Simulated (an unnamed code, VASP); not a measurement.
**Ga4AsN3 in VASP and in the unnamed code**

POSCAR

```
Ga4AsN3
1.0
    4.8002853629      0.0000000000      0.0000000000
    0.0000000000      4.8002853629      0.0000000000
    0.0000000000      0.0000000000      4.8002853629
N Ga As
3 4 1
Direct
    0.5000000000      0.0000000000      0.0000000000
    0.0000000000      0.5000000000      0.0000000000
    0.0000000000      0.0000000000      0.5000000000
    0.2269913529      0.7730086471      0.7730086471
    0.7730086471      0.2269913529      0.7730086471
    0.7730086471      0.7730086471      0.2269913529
    0.2269913529      0.2269913529      0.2269913529
    0.5000000000      0.5000000000      0.5000000000
```

File INCAR.step1:

```
SYSTEM = Ga4AsN3
PREC = Accurate ; ENCUT = 520
EDIFF = 1E-5 ; ISMEAR = -1
SIGMA = 0.02 ; LREAL = .False.
LASPH = .True. ; NELM = 60
ALGO = Normal ; ISIF = 2
LWAVE = .True. ; LCHARG = .False.
GGA = PE ; NBANDS = 46
KPAR = 4
```

The input INCAR.step2:

```
SYSTEM = Ga4AsN3
PREC = Accurate ; ENCUT = 520
EDIFF = 1E-6 ; ISMEAR = -1
SIGMA = 0.02 ; LREAL = .False.
LASPH = .True. ; NELM = 60
ALGO = Normal ; ISIF = 2
LWAVE = .False. ; LCHARG = .False.
GGA = PE ; LHFCALC = .True.
HFSCREEN = 0.2079 ; PRECFOCK = Fast
ISTART = 1 ; NBANDS = 46
KPAR = 4
```

Contents of KPOINTS:

```
Automatic mesh
0
Gamma
  4 4 4
  0 0 0
```

Input for the unnamed code:

```yaml
crystal:
  lattice:
    - [4.8002853629, 0.0, 0.0]
    - [0.0, 4.8002853629, 0.0]
    - [0.0, 0.0, 4.8002853629]
  atoms:
    - { symbol: "N", position: [0.5, 0.0, 0.0] }
    - { symbol: Ga, position: [0.2269913529, 0.7730086471, 0.7730086471] }
    - { symbol: "N", position: [0.0, 0.5, 0.0] }
    - { symbol: Ga, position: [0.7730086471, 0.2269913529, 0.7730086471] }
    - { symbol: "N", position: [0.0, 0.0, 0.5] }
    - { symbol: Ga, position: [0.7730086471, 0.7730086471, 0.2269913529] }
    - { symbol: As, position: [0.5, 0.5, 0.5] }
    - { symbol: Ga, position: [0.2269913529, 0.2269913529, 0.2269913529] }
kpoints:
  mp_grid: { grid: [4, 4, 4] }
  band_path:
    path:
      - [0.0, 0.0, 0.0]
      - [0.0, 0.5, 0.0]
      - [0.5, 0.5, 0.0]
      - [0.5, 0.5, 0.5]
      - [0.05, 0.05, 0.05]
    npoints: 1
hamiltonian:
  xc: hse06
scf:
  occupations: { method: fermi_dirac, width: 0.02 }
  n_extra_bands: 6
output:
  forces: true
  stress: true
  eigenvalues: true
  write_density: true
  write_potential: true
  elf: true
  volumetric_format: npy
```

Alike in both runs: task single point; functional HSE06; k mesh 4 × 4 × 4; occupations fermi-dirac, width 0.02 eV; no spin polarisation.

```csv
,VASP,unnamed code
version,VASP 6.6.1,unnamed code
potentials or method,"VASP PAW PBE potentials, release 64 (N, Ga_d, As)","plane waves, PAW"
plane-wave cutoff (eV),520,420
valence electrons in the cell,72,82
```

```csv
,VASP,unnamed code,unnamed code less VASP
pressure (GPa),0.3,0.2,-0.03
rms of the force components (eV/Å),0.023,0.040,+0.0169
```

VASP's potentials hold 72 valence electrons a cell and the unnamed code's 82, so a difference there can come from the potentials and not from the codes. The unnamed code's warnings: filled band counts differ across k points, stress exchange threshold loose, stress scf threshold loose.

Cost of the runs:

- unnamed code: 60 s of wall time on 4 threads of an Intel Xeon Platinum 8488C (Sapphire Rapids), started by `dft run input.yaml --threads 4 --pin off --max-ram 6451MiB --backend cpu --events-out ev --progress --plain --runs-dir out`.

Each run was timed once on a shared host, so it is rough. A time includes anything else that the run computed. The unnamed code was a development build. These times show the scale of the cost.
